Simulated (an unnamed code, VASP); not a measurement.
**TaN in VASP and in the unnamed code**

```
Ta N
1.0
     3.08378    0.00000    0.00000
    -1.54189    2.67063    0.00000
     0.00000    0.00000    5.02368
Ta N
2 2
Cartesian
  0.0000 1.7804 -0.0044
  1.5419 0.8902 2.5075
  0.0000 1.7804 1.8882
  1.5419 0.8902 4.4001
```

Alike in both runs: task relaxation of cell and atoms; functional PBE; k mesh 6 × 6 × 4; occupations gaussian, width 0.1 eV; no spin polarisation.

|  | VASP | unnamed code |
| --- | --- | --- |
| version | VASP 6.6.1 | unnamed code |
| potentials or method | VASP PAW PBE potentials, release 64 (Ta_pv, N), cutoff 600 eV | scalar-relativistic, plane waves, PAW |
| valence electrons in the cell | 32 | 36 |

The unnamed code gave:

```
gap on the k mesh at the Fermi level, each at its own relaxed structure (eV) : none
relaxed volume (Å³/atom)                                                     : 13.12
relaxed cell length with the largest relative difference (Å)                 : 3.150
```

Problem. Which values does VASP return?

Solution. gap on the k mesh at the Fermi level, each at its own relaxed structure (eV): none; relaxed volume (Å³/atom): 13.14; relaxed cell length with the largest relative difference (Å): 3.154.

A gap of «none» marks a metal or a gap that the smearing closes. VASP's potentials hold 32 valence electrons a cell and the unnamed code's 36, so a difference there can come from the potentials and not from the codes.

The k mesh is coarse, so the values compare programs but aren't converged. Neither program's run includes spin-orbit coupling. Noted on VASP's run: the volume moved by over 15 %.

Run times:

- unnamed code: 13 s of wall time on 2 threads of an Arm Neoverse V2, started by `dft run input.yaml --threads 2 --pin off --max-ram 5120MiB --backend cpu --events-out ev --progress --plain --runs-dir out`.

Each time is that of a single run on a shared host, so it is rough. The unnamed code's time covers its whole relaxation, of 12 steps. The unnamed code was a development build. These times show the scale of the cost.
